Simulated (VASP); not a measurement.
# Co: single point with PBE

Crystal: Co.

```
CELL_PARAMETERS angstrom
2.04376 0.00000 0.00000
-1.02188 1.76995 0.00000
0.00000 0.00000 3.31342
ATOMIC_POSITIONS crystal
Co 0.33333 0.66667 0.25000
Co 0.66667 0.33333 0.75000
```

```yaml
Program: VASP 6.6.1
Task: single point
Functional: PBE
Potentials_or_basis: VASP PAW PBE potentials, release 64 (Co_sv)
Cutoff: 690 eV
k_mesh: 17 × 17 × 10
Occupations: fermi-dirac, width 0.05 eV
Spin: no spin polarisation
Dipole_correction: no
Further_INCAR_settings: ALGO = Normal; EDIFF = 1e-06; NBANDS = 24
```

* Pressure: 482.8 GPa
* Band gap on the k mesh: zero (bands 17 and 18 overlap by 3.33 eV)

Stress tensor (GPa, compression positive):
```
482.87   0.00   0.00
  0.00 482.87   0.00
  0.00   0.00 482.77
```

Levels at points of the mesh, in eV from the Fermi level:
```
           k point  band 15  band 16  band 17  band 18  band 19  band 20
(0.00, 0.00, 0.00)    -3.48    -2.57    -2.57    -0.23     0.14     0.14
(0.00, 0.00, 0.50)    -4.47    -4.47    -0.56    -0.56    -0.56    -0.56
```

Wall time 43 s on 1 thread of Intel(R) Xeon(R) Platinum 8488C (Sapphire Rapids), on a shared host, peak memory 0.18 GiB.

Caveat: the cell stands under pressure; the run has no spin polarisation. Spin polarisation is off, so any magnetic state and its effect on volume and gap are missing.
